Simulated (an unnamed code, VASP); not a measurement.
# Two plane-wave programs on Si16N

```
Si N
1.0
     7.63103    0.00000    0.00000
    -3.81552    6.60867    0.00000
     0.00000    0.00000   28.98748
Si N
32 2
Direct
  0.33333 0.16667 0.13799
  0.33333 0.66667 0.13799
  0.83333 0.16667 0.13799
  0.83333 0.66667 0.13799
  0.16667 0.33333 0.16547
  0.16667 0.83333 0.16547
  0.66667 0.33333 0.16547
  0.66667 0.83333 0.16547
  0.16667 0.33333 0.24688
  0.16667 0.83333 0.24688
  0.66667 0.33333 0.24688
  0.66667 0.83333 0.24688
  0.33333 0.16667 0.27436
  0.33333 0.66667 0.27436
  0.83333 0.16667 0.27436
  0.83333 0.66667 0.27436
  0.33333 0.16667 0.35563
  0.33333 0.66667 0.35563
  0.83333 0.16667 0.35563
  0.83333 0.66667 0.35563
  0.16667 0.33333 0.38271
  0.16667 0.83333 0.38271
  0.66667 0.33333 0.38271
  0.66667 0.83333 0.38271
  0.16667 0.33333 0.46576
  0.16667 0.83333 0.46576
  0.66667 0.33333 0.46576
  0.66667 0.83333 0.46576
  0.33333 0.16667 0.48943
  0.33333 0.66667 0.48943
  0.83333 0.16667 0.48943
  0.83333 0.66667 0.48943
  0.50000 0.50000 0.59638
  0.50000 0.50000 0.63432
```

Alike in both runs: task single point; functional PBE; dispersion D3(BJ); k mesh 6 × 6 × 1; occupations gaussian, width 0.05 eV; no spin polarisation.

```csv
,VASP,unnamed code
version,VASP 6.6.1,unnamed code
potentials or method,"VASP PAW PBE potentials, release 64 (Si, N)","scalar-relativistic, plane waves, PAW"
plane-wave cutoff (eV),520,420
valence electrons in the cell,138,138
```

|  | VASP | unnamed code | unnamed code less VASP |
| --- | --- | --- | --- |
| gap on the k mesh at the Fermi level (eV) | none | none | - |
| rms of the force components (eV/Å) | 0.356 | 0.183 | -0.1733 |

Atom by atom the forces differ by 0.251 eV/Å (rms over components). A gap of «none» marks a metal or a gap that the smearing closes. One of these differences is far larger than is usual between the two programs; its cause wasn't traced.

Noted on VASP's run: the standard files for N, O and F lose accuracy on very short bonds.

Cost of the runs:

|  | VASP | unnamed code |
| --- | --- | --- |
| wall time | not given | 21 s |
| run on | 1 core | 2 threads |
| processor | Intel Xeon 8259CL | AMD EPYC 9R45 (Zen 5) |
| launch command | `mpirun -np 1 vasp_std > vasp.out` | `dft run input.yaml --threads 2 --pin off --max-ram 6144MiB --backend cpu --events-out ev --progress --plain --runs-dir out` |

Each time is that of a single run on a host shared with other jobs, which can slow it. A time includes anything else that the run computed. The unnamed code was a development build.
